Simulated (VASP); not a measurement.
The system is InO, a slab with vacuum.

```xyz
4
Lattice="3.4536 0.0000 0.0000 -1.7268 2.9909 0.0000 0.0000 0.0000 15.8771" Properties=species:S:1:pos:R:3 pbc="T T T"
In    1.7268    0.9970    6.5093
In    1.7268    0.9970    9.3678
O     0.0000    0.0000    5.7179
O     0.0000    0.0000   10.1592
```

Program: VASP 6.6.1. Alike in all runs: task single point; potentials or basis VASP PAW PBE potentials, release 64 (In_d, O); no spin polarisation; cell as given; k mesh 5 × 5 × 1; smearing fermi-dirac 0.05 eV.

Order these runs on this cell by their band gap on the k mesh, lowest first.
A. level PBE-based global hybrid with 10 % exact exchange; cutoff (eV) 520; grid for exact exchange (PRECFOCK) Normal; share of exact exchange 0.1
B. level PBE-based global hybrid with 15 % exact exchange; cutoff (eV) 520; grid for exact exchange (PRECFOCK) Normal; share of exact exchange 0.15
C. level PBE; cutoff (eV) 600

C (0.45 eV), A (1.02 eV), B (1.32 eV).

Caveats: all runs use coarse meshes; there is no dipole correction, which matters where the two faces differ; spin-orbit coupling is left out, which moves the levels of the heavy elements.

A k mesh can miss the band edges.

Timing: 3 timed runs behind this (inputs of 4 atoms) took 49 s to 15 min of wall time each, on one MPI rank of virtual AMD Turin. For example: PBE single point, 49 s. Launch command: `mpirun -np 1 vasp_std > vasp.out`. The hosts were shared with other jobs, which can slow a run.
